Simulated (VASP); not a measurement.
Input of a VASP 6.6.1 run:

Contents of INCAR:

```
SYSTEM = SiNi2
PREC = Accurate
ENCUT = 520
EDIFF = 1E-6
ISMEAR = -1
SIGMA = 0.05
LREAL = .FALSE.
LASPH = .TRUE.
NELM = 150
ALGO = Normal
ISIF = 2
LWAVE = .FALSE.
LCHARG = .FALSE.
ISPIN = 2
MAGMOM = 1 1 1 1 1 1 1 1 0 0 0 0
LORBIT = 11
LMAXMIX = 4
GGA = PE
IVDW = 13
NBANDS = 64
KPAR = 4
```

File KPOINTS:

```
regular mesh
0
G
  6 7 4
  0 0 0
```

Contents of POSCAR:

```
SiNi2
1.0
    4.9228515301      0.0000000000      0.0000000000
    0.0000000000      3.7070893156      0.0000000000
    0.0000000000      0.0000000000      7.0138607052
Ni Si
8 4
Direct
    0.3287332215      0.7500000000      0.9396145277
    0.6712667785      0.2500000000      0.0603854723
    0.1712667785      0.2500000000      0.4396145277
    0.8287332215      0.7500000000      0.5603854723
    0.4574653918      0.7500000000      0.2927495189
    0.5425346082      0.2500000000      0.7072504811
    0.0425346082      0.2500000000      0.7927495189
    0.9574653918      0.7500000000      0.2072504811
    0.7918876877      0.7500000000      0.8866891724
    0.2081123123      0.2500000000      0.1133108276
    0.7081123123      0.2500000000      0.3866891724
    0.2918876877      0.7500000000      0.6133108276
```

Potentials or basis: VASP PAW PBE potentials, release 64 (Ni, Si).

Run with:

```console
$ cat potpaw_PBE.64/Ni/POTCAR potpaw_PBE.64/Si/POTCAR > POTCAR
$ mpirun -np 4 vasp_std > vasp.out
```

Q: Predict the largest force.

A: 0.012 eV/Å.

Q: Estimate the pressure.

A: 0.1 GPa.

Q: Predict the dispersion energy per atom.

A: -0.508 eV.

Q: Estimate the net moment.

A: 0.00 μB per cell.

Stress tensor (GPa, compression positive):
```
0.07 0.00 0.00
0.00 0.21 0.00
0.00 0.00 0.08
```

Caveat: the moments typed at the start vanished in this run.

Timing: the PBE+D4 single point behind this (12 atoms in its input) took 4.4 min of wall time on 4 MPI ranks of Intel Xeon Platinum 8259CL (Skylake/Cascade Lake). The host was shared with other jobs, which can slow a run.
